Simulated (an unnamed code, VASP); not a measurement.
Al4SbP3: VASP beside the unnamed code

```
P Al Sb
1.0
     3.99700    0.00000    0.00000
     0.00000    3.99700    0.00000
     0.00000    0.00000   11.28279
P Al Sb
3 4 1
Direct
  0.00000 0.00000 0.23502
  0.50000 0.50000 0.00000
  0.00000 0.00000 0.76498
  0.00000 0.50000 0.11737
  0.50000 0.00000 0.88263
  0.00000 0.50000 0.64704
  0.50000 0.00000 0.35296
  0.50000 0.50000 0.50000
```

Alike in both runs: task single point; functional r2SCAN; k mesh 6 × 6 × 2; no spin polarisation.

```csv
,VASP,unnamed code
version,VASP 6.6.1,unnamed code
potentials or method,"VASP PAW PBE potentials, release 64 (P, Al, Sb)","plane waves, PAW"
plane-wave cutoff (eV),520,500
occupations,"gaussian, width 0.01 eV",fixed
valence electrons in the cell,32,42
```

|  | VASP | unnamed code | unnamed code less VASP |
| --- | --- | --- | --- |
| gap on the k mesh at the Fermi level (eV) | 0.97 | 0.98 | +0.011 |
| pressure (GPa) | -0.1 | 0.0 | +0.12 |
| rms of the force components (eV/Å) | 0.016 | 0.000 | -0.0155 |

VASP's potentials were made for PBE, not for r2SCAN. VASP's potentials hold 32 valence electrons a cell and the unnamed code's 42, so a difference there can come from the potentials and not from the codes.

Spin-orbit coupling is off throughout.

Time and hardware:

|  | VASP | unnamed code |
| --- | --- | --- |
| wall time | not given | 12 s |
| run on | 1 core | 2 threads |
| processor | Intel Xeon Platinum 8259CL (Skylake/Cascade Lake) | Arm Neoverse V2 |
| launch command | `mpirun -np 1 vasp_std > vasp.out` | `dft run input.yaml --threads 2 --pin off --max-ram 3686MiB --backend cpu --events-out ev --progress --plain --runs-dir out` |

Each time is that of a single run on a host shared with other jobs, which can slow it. A time includes anything else that the run computed. The unnamed code was a development build.
